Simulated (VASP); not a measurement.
Wanted: the native input for a VASP 6.6.1 run.

| Property | Result |
| --- | --- |
| Task | single point |
| Functional | PBE |
| Potentials or basis | VASP PAW PBE potentials, release 64 (Cd_sv_GW, O) |
| Cutoff | 520 eV |
| k mesh | 16 × 16 × 16 |
| Occupations | gaussian, width 0.1 eV |
| Spin | no spin polarisation |
| Dipole correction | no |
| k mesh for the DOS | 24 × 24 × 24 |
| Occupations for the DOS | tetrahedron |
| Further INCAR settings | ALGO = Normal; EDIFF = 1e-06; NBANDS = 20 |

CdO:

```xyz
2
Lattice="0.0000 2.3449 2.3449 2.3449 0.0000 2.3449 2.3449 2.3449 0.0000" Properties=species:S:1:pos:R:3 pbc="T T T"
Cd    0.0000    0.0000    0.0000
O     2.3449    2.3449    2.3449
```

These files were run (other wordings do the same):

POSCAR

```
CdO
1.0
    0.0000000000      2.3448538818      2.3448538818
    2.3448538818      0.0000000000      2.3448538818
    2.3448538818      2.3448538818      0.0000000000
Cd O
1 1
Direct
    0.0000000000      0.0000000000      0.0000000000
    0.5000000000      0.5000000000      0.5000000000
```

INCAR.step1

```
PREC     = Accurate       # precision mode
ENCUT    = 520            # plane-wave cutoff, eV
EDIFF    = 1E-6           # SCF threshold, eV
ISMEAR   = 0              # smearing method
SIGMA    = 0.1            # smearing width, eV
LREAL    = F              # projectors in reciprocal space
LASPH    = T              # aspherical terms in the spheres
NELM     = 120            # most SCF steps
ALGO     = Normal         # electronic algorithm
ISIF     = 2              # what is computed and relaxed
LWAVE    = F              # write WAVECAR
LCHARG   = T              # write CHGCAR
GGA      = PE             # functional
NBANDS   = 20             # bands
GGA_COMPAT= F            
NEDOS    = 2001           # points of the DOS
LORBIT   = 11             # projections on sites
```

KPOINTS.step1

```
regular mesh
0
Gamma
  16 16 16
```

INCAR.step2

```
PREC     = Accurate       # precision mode
ENCUT    = 520            # plane-wave cutoff, eV
EDIFF    = 1E-6           # SCF threshold, eV
ISMEAR   = -5             # smearing method
SIGMA    = 0.1            # smearing width, eV
LREAL    = F              # projectors in reciprocal space
LASPH    = T              # aspherical terms in the spheres
NELM     = 120            # most SCF steps
ALGO     = Normal         # electronic algorithm
ISIF     = 2              # what is computed and relaxed
LWAVE    = F              # write WAVECAR
LCHARG   = F              # write CHGCAR
GGA      = PE             # functional
LORBIT   = 10             # projections on sites
NBANDS   = 20             # bands
NEDOS    = 1001           # points of the DOS
ICHARG   = 11             # starting density
GGA_COMPAT= F
```

KPOINTS.step2

```
regular mesh
0
Gamma
  24 24 24
```

Potentials or basis: VASP PAW PBE potentials, release 64 (Cd_sv_GW, O).

The run is started by

```bash
$ cat potpaw_PBE.64/Cd_sv_GW/POTCAR potpaw_PBE.64/O/POTCAR > POTCAR
$ cp INCAR.step1 INCAR
$ cp KPOINTS.step1 KPOINTS
$ mpirun -np 1 vasp_std > vasp.out
$ cp INCAR.step2 INCAR
$ cp KPOINTS.step2 KPOINTS
$ mpirun -np 1 vasp_std > vasp.out
```

It gave:

| Property | Result |
| --- | --- |
| Valence electrons inside the program's atomic spheres | Cd 17.65; O 4.94 |

Wall time 5.8 min on 1 thread of AMD EPYC 7R43 64-Core Processor (Zen 3), on a shared host, peak memory 0.32 GiB.
